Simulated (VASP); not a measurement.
# Sr9Ti8O24 (a cell with a defect) in VASP: single point with PBEsol

Aim: the single point of Sr9Ti8O24 (a cell with a defect) with PBEsol.

Everything below comes from runs of VASP 6.6.1. Logs are shortened: lines on timing, memory, paths and dates and some standing lists are left out, and cuts for length are marked.

## Step 1: The cell of the first run

The cell holds a defect, 41 atoms: a = 7.783 Å, b = 7.783 Å, c = 7.783 Å, α = 90.00°, β = 90.00°, γ = 90.00°.

## Step 2: Single point, PBEsol, collinear spin

File INCAR:

```
ALGO = Normal
EDIFF = 1E-6
ENCUT = 520
GGA = PS
ISIF = 2
ISMEAR = -1
ISPIN = 2
ISYM = 0
LASPH = True
LCHARG = False
LMAXMIX = 4
LORBIT = 11
LREAL = Auto
LWAVE = False
MAGMOM = 0 0 0 0 0 0 0.2 0.2 0.2 0.2 0.2 0 0 0 0 0 0 0 0 0 0 0 0 0 0 0 0 0 0.2 0 0.2 0 0 0 0.2 0 0 0 0.2 0 0.2
NBANDS = 195
NELM = 150
PREC = Accurate
SIGMA = 0.05
```

File KPOINTS:

```
Automatic mesh
0
Gamma
  1 1 1
  0.25 0.25 0.25
```

File POSCAR:

```
Sr9Ti8O24
1.0
    7.7828210000      0.0000000000      0.0000000000
    0.0000000000      7.7828210000      0.0000000000
    0.0000000000      0.0000000000      7.7828210000
Sr Ti O
9 8 24
Direct
    0.0345470000      0.9848640000      0.0254790000
    0.0626160000      0.9799350000      0.5541620000
    0.0436820000      0.5026990000      0.0239280000
    0.0622690000      0.5278790000      0.5552200000
    0.5454020000      0.9778050000      0.9969840000
    0.5446300000      0.9972300000      0.5259530000
    0.5307560000      0.5922360000      0.9832100000
    0.5334190000      0.5294150000      0.5145570000
    0.8594440000      0.2416170000      0.3639840000
    0.2958720000      0.2546980000      0.2892490000
    0.2881200000      0.2591970000      0.7934050000
    0.2878290000      0.7771040000      0.2698320000
    0.2931270000      0.7646570000      0.7673510000
    0.6224150000      0.3196280000      0.1222370000
    0.7943050000      0.2605620000      0.7855460000
    0.7993760000      0.7468460000      0.2731230000
    0.7996280000      0.7548420000      0.7658660000
    0.2316050000      0.2308920000      0.0180160000
    0.2922900000      0.7761920000      0.0211490000
    0.2867760000      0.7432420000      0.5148380000
    0.5390060000      0.2786120000      0.8963940000
    0.6815510000      0.2758250000      0.5860230000
    0.7902800000      0.7739430000      0.0214940000
    0.8036960000      0.7075300000      0.5214330000
    0.8304210000      0.2242200000      0.0395760000
    0.0333000000      0.2544170000      0.7228930000
    0.0541700000      0.7053230000      0.2622650000
    0.0457680000      0.7638490000      0.7768120000
    0.5489970000      0.1531290000      0.2549600000
    0.3299380000      0.2623980000      0.5257560000
    0.5407630000      0.7802190000      0.2742630000
    0.5471520000      0.7634090000      0.7455560000
    0.2391550000      0.0065990000      0.2886990000
    0.3104750000      0.0114940000      0.7588450000
    0.1004240000      0.3673590000      0.2989980000
    0.2921930000      0.5089600000      0.7811730000
    0.8519560000      0.9661400000      0.3104510000
    0.7907900000      0.0048430000      0.7564950000
    0.7486570000      0.4930710000      0.2309630000
    0.8020530000      0.5066920000      0.8104400000
    0.4148410000      0.4519260000      0.2219740000
```

Potentials or basis: VASP PAW PBE potentials, release 64 (Sr_sv, Ti_sv, O).

Run with:

```bash
$ cat potpaw_PBE.64/Sr_sv/POTCAR potpaw_PBE.64/Ti_sv/POTCAR potpaw_PBE.64/O/POTCAR > POTCAR
$ mpirun -np 1 vasp_std > vasp.out
```

OUTCAR:

```text
EDIFF = 1E-6
   ENCUT = 520
   GGA = PS
   ISIF = 2
   ISMEAR = -1
   ISPIN = 2
   ISYM = 0
   LASPH = True
   LORBIT = 11
   LREAL = Auto
   NELM = 150
   PREC = Accurate

 ion  position               nearest neighbor table
   1  0.035  0.985  0.025-  25 2.45  18 2.45  23 2.51  19 2.58  28 2.59  33 2.60  37 2.64  38 2.83
                            27 2.86  34 2.99  26 3.15  12 3.18  16 3.24  17 3.26  13 3.32  15 3.40
   2  0.063  0.980  0.554-  28 2.42  33 2.49  37 2.51  34 2.51  26 2.52  20 2.56  38 2.64  24 2.94
                            13 2.96   9 2.97  30 3.03  27 3.12  17 3.16  12 3.23  11 3.36  10 3.48
   3  0.044  0.503  0.024-  35 2.43  27 2.44  40 2.51  18 2.57  36 2.70  25 2.73  28 2.80  39 2.81
                            19 2.88  23 2.89  26 3.04  11 3.23  15 3.28  41 3.30  16 3.31  17 3.39
   4  0.062  0.528  0.555-  35 2.37  20 2.44  24 2.46  26 2.51  36 2.51  28 2.52  27 2.67  40 2.84
                            30 2.94  13 3.06   9 3.11  17 3.16  11 3.30  12 3.43  15 3.45  16 3.45
   5  0.545  0.978  0.997-  29 2.43  21 2.47  23 2.49  19 2.53  32 2.57  34 2.62  31 2.65  38 2.68
                            14 2.90  25 2.95   7 3.00  13 3.13  18 3.14  17 3.19  33 3.30  12 3.31
   6  0.545  0.997  0.526-  29 2.43  22 2.46  32 2.50  34 2.57  31 2.59  38 2.63  30 2.66  20 2.82
                            37 2.93  33 3.01  24 3.02  13 3.26  12 3.30  17 3.31  10 3.34   9 3.35
   7  0.531  0.592  0.983-  32 2.28  41 2.34  19 2.36  23 2.48  14 2.49  36 2.52  21 2.53  40 2.59
                            39 2.68  31 2.70  13 2.84  17 2.97   5 3.00  12 3.26  16 3.30  11 3.53
   8  0.533  0.529  0.515-  22 2.35  24 2.52  41 2.53  20 2.54  32 2.56  30 2.61  31 2.70  39 2.79
                            36 2.80  40 3.12  16 3.27  13 3.27  12 3.32  10 3.33  17 3.35  14 3.53
   9  0.859  0.242  0.364-  35 2.18  37 2.18  22 2.23  39 2.38  25 2.54  29 2.65  14 2.70   2 2.97
                            26 3.11   4 3.11  15 3.32   6 3.35  10 3.45  33 3.52   1 3.58   8 3.58
  10  0.296  0.255  0.289-  35 1.76  30 1.86  41 1.87  33 1.98  29 2.14  18 2.18  14 2.90   8 3.33
                             6 3.34   3 3.44   9 3.45   4 3.48   2 3.48   1 3.57   5 3.69   7 3.99
  11  0.288  0.259  0.793-  18 1.82  36 1.95  34 1.95  26 2.06  30 2.11  21 2.12   3 3.23   4 3.30
                             2 3.36   5 3.36   1 3.42   7 3.53   6 3.53   8 3.57
  12  0.288  0.777  0.270-  33 1.83  27 1.90  20 1.92  19 1.94  31 1.97   1 3.18   2 3.23   7 3.26
                             6 3.30   5 3.31   8 3.32   4 3.43   3 3.44
  13  0.293  0.765  0.767-  28 1.93  34 1.93  20 1.97  19 1.98  32 1.98  36 1.99   7 2.84   2 2.96
                             4 3.06   5 3.13   6 3.26   8 3.27   1 3.32   3 3.45
  14  0.622  0.320  0.122-  29 1.75  39 1.87  25 1.89  21 1.90  41 2.07   7 2.49   9 2.70   5 2.90
                            10 2.90   8 3.53   3 3.66
  15  0.794  0.261  0.786-  22 1.79  26 1.92  40 1.93  38 2.00  25 2.02  21 2.17   3 3.28   9 3.32
                             5 3.36   1 3.40   4 3.45   6 3.47   2 3.52   8 3.60   7 3.64
  16  0.799  0.747  0.273-  37 1.78  24 1.96  23 1.97  27 2.01  31 2.03  39 2.04   1 3.24   8 3.27
                             7 3.30   3 3.31   6 3.41   5 3.43   4 3.45   2 3.50   9 3.94   9 4.02
  17  0.800  0.755  0.766-  28 1.92  24 1.94  38 1.95  40 1.96  32 1.97  23 2.00   7 2.97   2 3.16
                             4 3.16   5 3.19   1 3.26   6 3.31   8 3.35   3 3.39
  18  0.232  0.231  0.018-  11 1.82  10 2.18   1 2.45   3 2.57   5 3.14
  19  0.292  0.776  0.021-  12 1.94  13 1.98   7 2.36   5 2.53   1 2.58   3 2.88
  20  0.287  0.743  0.515-  12 1.92  13 1.97   4 2.44   8 2.54   2 2.56   6 2.82
  21  0.539  0.279  0.896-  14 1.90  11 2.12  15 2.17   5 2.47   7 2.53
  22  0.682  0.276  0.586-  15 1.79   9 2.23   8 2.35   6 2.46
  23  0.790  0.774  0.021-  16 1.97  17 2.00   7 2.48   5 2.49   1 2.51   3 2.89
  24  0.804  0.708  0.521-  17 1.94  16 1.96   4 2.46   8 2.52   2 2.94   6 3.02
  25  0.830  0.224  0.040-  14 1.89  15 2.02   1 2.45   9 2.54   3 2.73   5 2.95
  26  0.033  0.254  0.723-  15 1.92  11 2.06   4 2.51   2 2.52   3 3.04   9 3.11   1 3.15
  27  0.054  0.705  0.262-  12 1.90  16 2.01   3 2.44   4 2.67   1 2.86   2 3.12
  28  0.046  0.764  0.777-  17 1.92  13 1.93   2 2.42   4 2.52   1 2.59   3 2.80
  29  0.549  0.153  0.255-  14 1.75  10 2.14   5 2.43   6 2.43   9 2.65
  30  0.330  0.262  0.526-  10 1.86  11 2.11   8 2.61   6 2.66   4 2.94   2 3.03
  31  0.541  0.780  0.274-  12 1.97  16 2.03   6 2.59   5 2.65   7 2.70   8 2.70
  32  0.547  0.763  0.746-  17 1.97  13 1.98   7 2.28   6 2.50   8 2.56   5 2.57
  33  0.239  0.007  0.289-  12 1.83  10 1.98   2 2.49   1 2.60   6 3.01   5 3.30   9 3.52
  34  0.310  0.011  0.759-  13 1.93  11 1.95   2 2.51   6 2.57   5 2.62   1 2.99
  35  0.100  0.367  0.299-  10 1.76   9 2.18   4 2.37   3 2.43
  36  0.292  0.509  0.781-  11 1.95  13 1.99   4 2.51   7 2.52   3 2.70   8 2.80
  37  0.852  0.966  0.310-  16 1.78   9 2.18   2 2.51   1 2.64   6 2.93   5 3.41
  38  0.791  0.005  0.756-  17 1.95  15 2.00   6 2.63   2 2.64   5 2.68   1 2.83
  39  0.749  0.493  0.231-  14 1.87  16 2.04   9 2.38   7 2.68   8 2.79   3 2.81   4 3.52
  40  0.802  0.507  0.810-  15 1.93  17 1.96   3 2.51   7 2.59   4 2.84   8 3.12
  41  0.415  0.452  0.222-  10 1.87  14 2.07   7 2.34   8 2.53   3 3.30

IMPORTANT INFORMATION: All symmetrisations will be switched off!
NOSYMM: (Re-)initialisation of all symmetry stuff for point group C_1.

----------------------------------------------------------------------------------------

                                     Primitive cell

  volume of cell :     471.4234

  direct lattice vectors                    reciprocal lattice vectors
     7.782821000  0.000000000  0.000000000     0.128488115  0.000000000  0.000000000
     0.000000000  7.782821000  0.000000000     0.000000000  0.128488115  0.000000000
[... 158 lines left out ...]
   EFERMI_NEDOS =   21; number of points for ismear=-14 and -15
   IALGO  =     38    algorithm
   IMIX   =      4    mixing-type and parameters
     AMIX     =   0.40;   BMIX     =  1.00
     AMIX_MAG =   1.60;   BMIX_MAG =  1.00
  volume/ion in A,a.u.               =      11.50        77.59
  Fermi-wavevector in a.u.,A,eV,Ry     =   1.453592  2.746890 28.748142  2.112929
  Thomas-Fermi vector in A             =   2.570840
   LORBIT       =     11    0 simple, 1 ext, 2 COOP (PROOUT), +10 PAW based schemes
   GGA     = PS    functional components
   LHFCALC =     F    Hartree Fock is set to
   AEXX    =    0.0000 exact exchange contribution
   IVDW    =     0    specifies the selected vdW correction
   LEPSILON=     F    determine dielectric tensor
   LRPA    =     F    only Hartree local field effects (RPA)
 spin polarized calculation
  energy-cutoff  :      520.00
  volume of cell :      471.42
 maximum number of plane-waves:     12704
 NGX is ok and might be reduce to    60

 number of electron     329.9999993 magnetization      -0.0316359

 number of electron     329.9999993 magnetization       1.8500423

 Free energy of the ion-electron system (eV)
  ---------------------------------------------------
  ext. energy  EPLUGINS =         0.00000000
  ---------------------------------------------------
  free energy    TOTEN  =      -330.62109730 eV

  energy without entropy =     -330.56762783  energy(sigma->0) =     -330.59436256

 E-fermi :   7.0106     XC(G=0): -11.7643

 val. band max:        6.9408501653   @ k =   0.2500  -0.2500   0.2500
 cond. band min:       7.1047724600   @ k =  -0.2500  -0.2500   0.2500
 fundamental gap:      0.1639222948
 Fermi energy:         7.0105979079

 spin component 1

 k-point     1 :       0.2500    0.2500    0.2500
  band No.  band energies     occupation
      1     -51.5399      1.00000
      2     -51.4737      1.00000
      3     -51.4450      1.00000
      4     -51.3307      1.00000
      5     -51.2856      1.00000
      6     -51.2818      1.00000
[... 709 lines left out ...]
    176       8.0778      0.00000
    177       8.1261      0.00000
 Fermi energy:         7.0105979079

 spin component 2

 k-point     1 :       0.2500    0.2500    0.2500
  band No.  band energies     occupation
      1     -51.4475      1.00000
      2     -51.2812      1.00000
      3     -51.2596      1.00000
      4     -51.2146      1.00000
      5     -51.2008      1.00000
      6     -51.1325      1.00000
[... 709 lines left out ...]
    176       8.2792      0.00000
    177       8.3361      0.00000
 [bands above 177 left out]

------------------------ aborting loop because EDIFF is reached ----------------------------------------

  FORCE on cell =-STRESS in cart. coord.  units (eV):
  Direction    XX          YY          ZZ          XY          YZ          ZX
  --------------------------------------------------------------------------------------
  -------------------------------------------------------------------------------------
  Total       37.6659791     54.5950920     34.1491526     -1.1098359     -8.8828686      1.5104215
  in kB      128.0114205    185.5466248    116.0591506     -3.7718832    -30.1892757      5.1333113
  external PRESSURE =     143.2057319 kB  Pullay stress =       0.0000000 kB

 VOLUME and BASIS-vectors are now :
 -----------------------------------------------------------------------------
  energy-cutoff  :      520.00
  volume of cell :      471.42
      direct lattice vectors                 reciprocal lattice vectors
     7.782821000  0.000000000  0.000000000     0.128488115  0.000000000  0.000000000
     0.000000000  7.782821000  0.000000000     0.000000000  0.128488115  0.000000000
     0.000000000  0.000000000  7.782821000     0.000000000  0.000000000  0.128488115

 POSITION                                       TOTAL-FORCE (eV/Angst)
 -----------------------------------------------------------------------------------
      0.26887      7.66502      0.19830         0.004240     -0.019602      0.003236
      0.48733      7.62666      4.31294        -0.034658      0.035788     -0.010804
      0.33997      3.91242      0.18623        -0.005674      0.024263     -0.027742
      0.48463      4.10839      4.32118        -0.020660     -0.036448     -0.035306
      4.24477      7.61008      7.75935        -0.016030      0.028527      0.028181
      4.23876      7.76126      4.09340        -0.002626     -0.026858      0.001638
[... 33 lines left out ...]
      6.24223      3.94349      6.30751         0.010183     -0.013054     -0.018044
      3.22863      3.51726      1.72758        -0.028948      0.030273     -0.005785
 -----------------------------------------------------------------------------------
    total drift:                               -0.010377     -0.003917     -0.023420

  FREE ENERGIE OF THE ION-ELECTRON SYSTEM (eV)
  ---------------------------------------------------
  free  energy   TOTEN  =      -330.6210972999 eV

  energy  without entropy=     -330.5676278266  energy(sigma->0) =     -330.59436256

 total charge

# of ion       s       p       d       tot
------------------------------------------
    1        2.006   5.788   0.265   8.060
    2        2.012   5.791   0.314   8.117
    3        2.005   5.778   0.259   8.042
    4        2.014   5.797   0.317   8.128
    5        2.013   5.799   0.313   8.124
    6        2.006   5.786   0.267   8.059
[... 33 lines left out ...]
   40        1.560   3.486   0.000   5.047
   41        1.566   3.486   0.000   5.052
--------------------------------------------------
tot         73.557 186.539  18.408 278.504

 magnetization (x)

# of ion       s       p       d       tot
------------------------------------------
    1       -0.000   0.000   0.003   0.003
    2        0.000   0.000   0.011   0.011
    3        0.000   0.000   0.002   0.002
    4        0.000   0.000   0.007   0.007
    5        0.000   0.000   0.006   0.007
    6        0.000   0.000   0.002   0.003
[... 33 lines left out ...]
   40       -0.000  -0.002   0.000  -0.002
   41        0.000  -0.002   0.000  -0.002
--------------------------------------------------
tot          0.008  -0.076   1.603   1.534
```

Wall time 66 min (1 thread of Intel Xeon Platinum 8259CL at 2.50GHz (Skylake/Cascade Lake), shared host); peak memory 0.96 GiB.

Results:

```yaml
Free_energy: -330.6211 eV
Pressure: 14.3 GPa
Largest_force: 0.148 eV/Å
Band_gap_on_the_k_mesh: 0.16 eV
Net_moment: 1.85 μB per cell
Site_moments: Sr +0.00, +0.01, +0.02 (each value once); Ti +0.02, +0.24, +0.19, +0.46, +0.09, +0.12, +0.15, +0.29; O -0.01, -0.00 (each value once) μB
Valence_electrons_inside_the_program's_atomic_spheres: Sr 8.06, 8.12, 8.04, 8.13, 8.31, 8.07, 8.36 (each value once); Ti 10.54, 10.34, 10.46, 10.49, 10.76, 10.45, 10.41, 10.44; O 5.04, 5.07, 5.05, 5.08, 5.06, 5.02, 5.09, 5.10, 5.03 (each value once)
```

Forces on the atoms (eV/Å):
```
Sr   0.004 -0.020  0.003
Sr  -0.035  0.036 -0.011
Sr  -0.006  0.024 -0.028
Sr  -0.021 -0.036 -0.035
Sr  -0.016  0.029  0.028
Sr  -0.003 -0.027  0.002
Sr   0.092 -0.049 -0.007
Sr  -0.046  0.026 -0.012
Sr  -0.054  0.015 -0.011
Ti   0.052 -0.086 -0.057
Ti   0.050 -0.006 -0.129
Ti   0.042 -0.093 -0.064
Ti  -0.029 -0.070  0.005
Ti  -0.032  0.024  0.084
Ti  -0.004 -0.032  0.063
Ti  -0.046 -0.136 -0.037
Ti   0.013  0.036 -0.043
O    0.023  0.019  0.103
O   -0.027  0.022 -0.042
O    0.024  0.045  0.054
O   -0.059  0.012 -0.093
O   -0.060 -0.026  0.013
O    0.012 -0.010 -0.016
O    0.009  0.018  0.047
O    0.047 -0.071 -0.036
O    0.055  0.019  0.003
O    0.006  0.015  0.014
O    0.034  0.003  0.031
O   -0.011 -0.080  0.069
O    0.014  0.007  0.099
O   -0.005  0.010 -0.009
O   -0.048  0.064 -0.055
O   -0.005  0.045  0.027
O    0.000  0.020  0.011
O    0.061  0.088 -0.041
O   -0.003  0.023  0.048
O   -0.005 -0.005 -0.015
O   -0.034 -0.004  0.019
O    0.028  0.136  0.039
O    0.010 -0.013 -0.018
O   -0.029  0.030 -0.006
```

Stress tensor (GPa, compression positive):
```
12.80 -0.38  0.51
-0.38 18.55 -3.02
 0.51 -3.02 11.61
```

Caveat: a moment this small can come from the mesh or the smearing; the PAW data sets were made with another functional, which shifts forces and pressure a little.
